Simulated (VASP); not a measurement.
Write the native input for VASP 6.6.1 that does the following.

```yaml
Task: single point
Functional: PBE
Potentials_or_basis: VASP PAW PBE potentials, release 64 (Te, Mo_sv)
Cutoff: 500 eV
k_mesh: 6 × 6 × 6
Occupations: gaussian, width 0.2 eV
Spin: no spin polarisation
Dipole_correction: no
Further_INCAR_settings: ALGO = Normal; EDIFF = 1e-06; NBANDS = 24
```

The structure of TeMo2 lies in POSCAR:

```
TeMo2
1.0
   -1.8608808645      1.8608808645      4.4372541530
    1.8608808645     -1.8608808645      4.4372541530
    1.8608808645      1.8608808645     -4.4372541530
Te Mo
1 2
Direct
    0.0000000000      0.0000000000      0.0000000000
    0.7500000000      0.2500000000      0.5000000000
    0.2500000000      0.7500000000      0.5000000000
```

The cell was built from a structure type or drawn by symmetry, and may not be a known phase.

One way to write it, as run:

INCAR

```
PREC = Accurate
ENCUT = 500
EDIFF = 1E-6
ISMEAR = 0
SIGMA = 0.2
LREAL = F
LASPH = T
NELM = 120
ALGO = Normal
ISIF = 2
LWAVE = F
LCHARG = F
GGA = PE
NBANDS = 24
GGA_COMPAT = F
```

KPOINTS

```
regular mesh
0
Gamma
  6 6 6
```

Potentials or basis: VASP PAW PBE potentials, release 64 (Te, Mo_sv).

Run with:

```bash
$ cat potpaw_PBE.64/Te/POTCAR potpaw_PBE.64/Mo_sv/POTCAR > POTCAR
$ mpirun -np 1 vasp_std > vasp.out
```

It gave:

- Pressure: 0.3 GPa
- Band gap on the k mesh: zero (bands 17 and 18 overlap by 1.84 eV)

Caveat: spin-orbit coupling is left out, which moves the levels of the heavy elements.

It took 40 s on 1 thread of AMD EPYC 9R45 96-Core Processor (Zen 5), with other jobs on the host, peak memory 0.21 GiB.
